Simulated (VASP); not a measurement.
# Os (P6_3/mmc) in VASP: settings compared

Aim: see how the results for Os move with the level of theory and the settings. Levels: PBEsol, LDA. Tasks: equation of state, single point.

All numbers are computed with VASP 6.6.1; they aren't measurements. Logs are shortened: lines on timing, memory, paths and dates and some standing lists are left out, and cuts for length are marked.

**1. The cell of the first run**

The structure is hexagonal, space group P6_3/mmc (No. 194). The conventional cell has a = 2.734 Å, b = 2.734 Å, c = 4.320 Å, α = 90.00°, β = 90.00°, γ = 120.00°. Os (site symmetry -6m2) has 12 Os at 2.68 to 2.73 Å within 3.5 Å.

**2. Equation of state, PBEsol**

File POSCAR.step1:

```
Os
1.0
    2.6591551098      0.0000000000      0.0000000000
   -1.3295775549      2.3028958777      0.0000000000
    0.0000000000      0.0000000000      4.2012919526
Os
2
Direct
    0.6666666667      0.3333333333      0.7500000000
    0.3333333333      0.6666666667      0.2500000000
```

File POSCAR.step2:

```
Os
1.0
    2.6971481730      0.0000000000      0.0000000000
   -1.3485740865      2.3357988356      0.0000000000
    0.0000000000      0.0000000000      4.2613185190
Os
2
Direct
    0.6666666667      0.3333333333      0.7500000000
    0.3333333333      0.6666666667      0.2500000000
```

File POSCAR.step3:

```
Os
1.0
    2.7341000000      0.0000000000      0.0000000000
   -1.3670500000      2.3678000565      0.0000000000
    0.0000000000      0.0000000000      4.3197000000
Os
2
Direct
    0.6666666667      0.3333333333      0.7500000000
    0.3333333333      0.6666666667      0.2500000000
```

File POSCAR.step4:

```
Os
1.0
    2.7700791260      0.0000000000      0.0000000000
   -1.3850395630      2.3989588936      0.0000000000
    0.0000000000      0.0000000000      4.3765446767
Os
2
Direct
    0.6666666667      0.3333333333      0.7500000000
    0.3333333333      0.6666666667      0.2500000000
```

File POSCAR.step5:

```
Os
1.0
    2.8051471415      0.0000000000      0.0000000000
   -1.4025735707      2.4293286859      0.0000000000
    0.0000000000      0.0000000000      4.4319498581
Os
2
Direct
    0.6666666667      0.3333333333      0.7500000000
    0.3333333333      0.6666666667      0.2500000000
```

File INCAR:

```
SYSTEM = Os
GGA = PS ; ISMEAR = 1
SIGMA = 0.1 ; LWAVE = .FALSE.
LCHARG = .FALSE. ; ISIF = 2
NSW = 0 ; PREC = Accurate
LASPH = .TRUE. ; LREAL = .FALSE.
ALGO = Normal ; EDIFF = 1E-6
NELM = 120 ; GGA_COMPAT = .FALSE.
ENCUT = 300
```

File KPOINTS:

```
Automatic mesh
0
Gamma
  15 15 9
  0 0 0
```

Potentials or basis: VASP PAW PBE potentials, release 64 (Os).

Started as:

```console
$ cat potpaw_PBE.64/Os/POTCAR > POTCAR
$ cp POSCAR.step1 POSCAR
$ mpirun -np 1 vasp_std > vasp.out
$ cp POSCAR.step2 POSCAR
$ mpirun -np 1 vasp_std > vasp.out
$ cp POSCAR.step3 POSCAR
$ mpirun -np 1 vasp_std > vasp.out
$ cp POSCAR.step4 POSCAR
$ mpirun -np 1 vasp_std > vasp.out
$ cp POSCAR.step5 POSCAR
$ mpirun -np 1 vasp_std > vasp.out
```

OUTCAR:

```text
SYSTEM = Os
   GGA = PS
   ISMEAR = 1
   ISIF = 2
   NSW = 0
   PREC = Accurate
   LASPH = .TRUE.
   LREAL = .FALSE.
   EDIFF = 1E-6
   NELM = 120
   ENCUT = 300

 Found    135 irreducible k-points:

 Following reciprocal coordinates:
            Coordinates               Weight
  0.000000  0.000000  0.000000      1.000000
  0.066667 -0.000000  0.000000      6.000000
  0.133333  0.000000  0.000000      6.000000
  0.200000 -0.000000  0.000000      6.000000
  0.266667  0.000000  0.000000      6.000000
  0.333333  0.000000  0.000000      6.000000
   k-points           NKPTS =    135   k-points in BZ     NKDIM =    135   number of bands    NBANDS=     12
   number of dos      NEDOS =    301   number of ions     NIONS =      2
   total plane-waves  NPLWV =   7168
   dimension x,y,z NGX =    16 NGY =   16 NGZ =   28
   dimension x,y,z NGXF=    32 NGYF=   32 NGZF=   56
   ions per type =               2
   NGX,Y,Z   is equivalent  to a cutoff of   9.48,  9.48, 10.50 a.u.
   NGXF,Y,Z  is equivalent  to a cutoff of  18.96, 18.96, 21.01 a.u.
 SYSTEM =  Os
   PREC   = accura    normal or accurate (medium, high low for compatibility)
   ISTART =      0    job   : 0-new  1-cont  2-samecut
   ICHARG =      2    charge: 1-file 2-atom 10-const
   ISPIN  =      1    spin polarized calculation?
   LNONCOLLINEAR =      F non collinear calculations
   LSORBIT =      F    spin-orbit coupling
   LASPH  =      T    aspherical Exc in radial PAW
   ENCUT  =  300.0 eV  22.05 Ry    4.70 a.u.   3.96  3.96  6.26*2*pi/ulx,y,z
   NELM   =    120;   NELMIN=  2; NELMDL=  0     # of ELM steps
   EDIFF  = 0.1E-05   stopping-criterion for ELM
   LREAL  =      F    real-space projection
   EDIFFG = 0.1E-04   stopping-criterion for IOM
   NSW    =      0    number of steps for IOM
   IBRION =     -1    ionic relax: 0-MD 1-quasi-New 2-CG
   NFREE  =      0    steps in history (QN), initial steepest desc. (CG)
   ISIF   =      2    stress and relaxation
   ISYM   =      2    0-nonsym 1-usesym 2-fastsym
   POTIM  = 0.5000    time-step for ionic-motion
   TEBEG  =    0.0;   TEEND  =   0.0 temperature during run

   SCALEE = 1.0000    scale energy and forces
   PSTRESS=    0.0 pullay stress
   NELECT =      16.0000    total number of electrons
   NUPDOWN=      -1.0000    fix difference up-down
   EMIN   =  10.00;   EMAX   =-10.00  energy-range for DOS
   EFERMI =   0.00;   METHOD = LEGACY
   ISMEAR =     1;   SIGMA  =   0.10  broadening in eV -4-tet -1-fermi 0-gaus
   EFERMI_NEDOS =   21; number of points for ismear=-14 and -15
   IALGO  =     38    algorithm
   IMIX   =      4    mixing-type and parameters
     AMIX     =   0.40;   BMIX     =  1.00
     AMIX_MAG =   1.60;   BMIX_MAG =  1.00
  volume/ion in A,a.u.               =      15.10       101.91
  Fermi-wavevector in a.u.,A,eV,Ry     =   1.324654  2.503234 23.874267  1.754709
  Thomas-Fermi vector in A             =   2.454173
   LORBIT       =      0    0 simple, 1 ext, 2 COOP (PROOUT), +10 PAW based schemes
   GGA     = PS    functional components
   LHFCALC =     F    Hartree Fock is set to
   AEXX    =    0.0000 exact exchange contribution
   IVDW    =     0    specifies the selected vdW correction
   LEPSILON=     F    determine dielectric tensor
   LRPA    =     F    only Hartree local field effects (RPA)

   CSHIFT  =0.1000    complex shift for real part using Kramers Kronig

   OMEGAMAX=  -1.0    maximum frequency
 non-spin polarized calculation
 Methfessel and Paxton  Order N= 1 SIGMA  =   0.10
  energy-cutoff  :      300.00
  volume of cell :       30.20
 maximum number of plane-waves:       366
 NGX is ok and might be reduce to    16

 number of electron      16.0000008 magnetization

 Free energy of the ion-electron system (eV)
  ---------------------------------------------------
  ext. energy  EPLUGINS =         0.00000000
  ---------------------------------------------------
  free energy    TOTEN  =       -24.23307807 eV

  energy without entropy =      -24.23449147  energy(sigma->0) =      -24.23354920

 E-fermi :   8.1614     XC(G=0): -13.7220

 val. band max:        8.1527979724   @ k =   0.1333   0.0000   0.3333
 cond. band min:       8.1904814258   @ k =   0.0000   0.0000   0.0000
 fundamental gap:      0.0376834535
 Fermi energy:         8.1614339290

 k-point     1 :       0.0000    0.0000    0.0000
  band No.  band energies     occupation
      1      -2.1253      2.00000
      2       1.0641      2.00000
      3       5.4432      2.00000
      4       5.4432      2.00000
      5       5.6609      2.00000
      6       6.1851      2.00000
      7       6.1851      2.00000
      8       6.7672      2.00000
      9       6.7672      2.00000
     10       8.1905      0.53060
     11       9.6708     -0.00000
     12       9.6708     -0.00000

 k-point     2 :       0.0667   -0.0000    0.0000
  band No.  band energies     occupation
      1      -1.9598      2.00000
      2       1.2091      2.00000
      3       5.1142      2.00000
      4       5.5858      2.00000
      5       5.9445      2.00000
      6       6.0935      2.00000
      7       6.3169      2.00000
      8       6.5665      2.00000
      9       6.6544      2.00000
     10       7.4843      2.00000
     11       9.7449     -0.00000
     12      10.6294      0.00000
[... 31 lines left out ...]
 k-point     5 :       0.2667    0.0000    0.0000
  band No.  band energies     occupation
      1       0.1168      2.00000
      2       2.2966      2.00000
      3       3.8403      2.00000
      4       4.2719      2.00000
      5       5.4517      2.00000
      6       5.6476      2.00000
      7       6.3327      2.00000
      8       7.5405      2.00000
      9       7.7077      2.00000
     10       8.1002      1.85059
     11      10.3029      0.00000
     12      15.4674      0.00000

 k-point     6 :       0.3333    0.0000    0.0000
  band No.  band energies     occupation
      1       0.9147      2.00000
      2       2.1354      2.00000
      3       3.1328      2.00000
      4       4.5495      2.00000
      5       5.3427      2.00000
      6       5.7541      2.00000
      7       6.1020      2.00000
      8       8.5018     -0.00002
      9       8.7300     -0.00000
     10       8.9656     -0.00000
     11      10.4290      0.00000
     12      15.8178      0.00000

 [... further k-points ...]

------------------------ aborting loop because EDIFF is reached ----------------------------------------

  FORCE on cell =-STRESS in cart. coord.  units (eV):
  Direction    XX          YY          ZZ          XY          YZ          ZX
  --------------------------------------------------------------------------------------
  -------------------------------------------------------------------------------------
  Total       -5.8206923     -5.8206923     -6.1313859     -0.0000000      0.0000000      0.0000000
  in kB     -308.7795014   -308.7795014   -325.2613568     -0.0000000      0.0000000      0.0000000
  external PRESSURE =    -314.2734532 kB  Pullay stress =       0.0000000 kB

 VOLUME and BASIS-vectors are now :
 -----------------------------------------------------------------------------
  energy-cutoff  :      300.00
  volume of cell :       30.20
      direct lattice vectors                 reciprocal lattice vectors
     2.805147141  0.000000000  0.000000000     0.356487539  0.205818176  0.000000000
    -1.402573571  2.429328686  0.000000000     0.000000000  0.411636353  0.000000000
     0.000000000  0.000000000  4.431949858     0.000000000  0.000000000  0.225634322

 POSITION                                       TOTAL-FORCE (eV/Angst)
 -----------------------------------------------------------------------------------
      1.40257      0.80978      3.32396        -0.000000      0.000000      0.000000
     -0.00000      1.61955      1.10799         0.000000     -0.000000      0.000000
 -----------------------------------------------------------------------------------
    total drift:                               -0.000000      0.000000     -0.000000

  FREE ENERGIE OF THE ION-ELECTRON SYSTEM (eV)
  ---------------------------------------------------
  free  energy   TOTEN  =       -24.2330780699 eV

  energy  without entropy=      -24.2344914662  energy(sigma->0) =      -24.23354920
```

Wall time 52 s (1 thread of Intel Xeon Platinum 8488C (Sapphire Rapids), shared host); peak memory 0.13 GiB.

Results:

```
Equilibrium volume                        : 13.88 Å³/atom
Bulk modulus at fixed shape and positions : 444 GPa
Pressure derivative of the bulk modulus   : 5.0 (rough: it moves with the points fitted)
```

Energy against volume, from the lowest point:
```
volume (Å³/atom)  energy (meV/atom)
          12.864             119.47
          13.423              21.50
          13.982               0.00
          14.542              38.65
          15.101             124.50
```

Caveat: the cell was scaled at fixed shape and fractional positions, which overstates the stiffness of a crystal with free parameters, most of all of layers and chains; the PAW data sets were made with another functional, which shifts forces and pressure a little; spin-orbit coupling is left out, which moves the levels of the heavy elements.

(Part 1 of 2 ends here.)
